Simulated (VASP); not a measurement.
Set up this calculation in VASP 6.6.1, as the native input.

```
Task                   : single point
Functional             : PBE
Dispersion             : D4
Potentials or basis    : VASP PAW PBE potentials, release 64 (Si, C)
Cutoff                 : 520 eV
k mesh                 : 12 × 12 × 1
Occupations            : gaussian, width 0.03 eV
Spin                   : no spin polarisation
Dipole correction      : yes
Further INCAR settings : ALGO = Normal; EDIFF = 1e-06; NBANDS = 11; NELMDL = -8
```

The structure of SiC lies in POSCAR:

```
SiC
1.0
    3.1178586985      0.0000000000      0.0000000000
   -1.5589293492      2.7001448383      0.0000000000
    0.0000000000      0.0000000000     23.8000000000
Si C
1 1
Direct
    0.3333333333      0.6666666667      0.2941176471
    0.6666666667      0.3333333333      0.2941176471
```

The input as run:

INCAR

```
SYSTEM = SiC
ALGO = Normal
DIPOL = 0.5 0.5 0.294
EDIFF = 1E-6
ENCUT = 520
GGA = PE
GGA_COMPAT = .FALSE.
IDIPOL = 3
ISIF = 2
ISMEAR = 0
IVDW = 13
LASPH = .TRUE.
LCHARG = .FALSE.
LDIPOL = .TRUE.
LREAL = .FALSE.
LWAVE = .FALSE.
NBANDS = 11
NELM = 120
NELMDL = -8
PREC = Accurate
SIGMA = 0.03
```

KPOINTS

```
k-points
0
G
  12 12 1
  0 0 0
```

Potentials or basis: VASP PAW PBE potentials, release 64 (Si, C).

Launch:

```console
$ cat potpaw_PBE.64/Si/POTCAR potpaw_PBE.64/C/POTCAR > POTCAR
$ mpirun -np 1 vasp_std > vasp.out
```

Results of the run:

```yaml
Band_gap_on_the_k_mesh: 2.48 eV
Dispersion_energy_per_atom: -0.162 eV
```

Run time: 2.4 min on 1 thread of Intel Xeon 8259CL (shared host), peak memory 0.31 GiB.
